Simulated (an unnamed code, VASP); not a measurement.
# Al in VASP and in the unnamed code

```
Al
1.0
     0.00000    2.08102    1.91454
     2.08102    0.00000    1.91454
     2.08102    2.08102    0.00000
Al
1
Cartesian
  0.0000 0.0000 0.0000
```

Alike in both runs: task single point; functional r2SCAN; k mesh 22 × 22 × 22; occupations gaussian, width 0.15 eV; no spin polarisation.

|  | VASP | unnamed code |
| --- | --- | --- |
| version | VASP 6.6.1 | unnamed code |
| potentials or method | VASP PAW PBE potentials, release 64 (Al) | scalar-relativistic, plane waves, PAW |
| plane-wave cutoff (eV) | 520 | 500 |
| valence electrons in the cell | 3 | 3 |

The unnamed code gave:

* gap on the k mesh at the Fermi level (eV): none
* pressure (GPa): -3.0
* traceless stress, the component that is largest in VASP (GPa): 3.45

Question: Estimate VASP's values.

Answer: gap on the k mesh at the Fermi level (eV): none; pressure (GPa): -3.2; traceless stress, the component that is largest in VASP (GPa): 3.45.

VASP's potentials were made for PBE, not for r2SCAN. A gap of «none» marks a metal or a gap that the smearing closes.

Time and hardware:

- unnamed code: 14 s of wall time on 1 thread of an AMD EPYC 7R43 (Zen 3), started by `dft run input.yaml --threads 1 --pin off --max-ram 2560MiB --backend cpu --events-out ev --progress --plain --runs-dir out`.

Each run was timed once on a shared host, so it is rough. A run may also have computed things that aren't shown. The unnamed code was a development build.
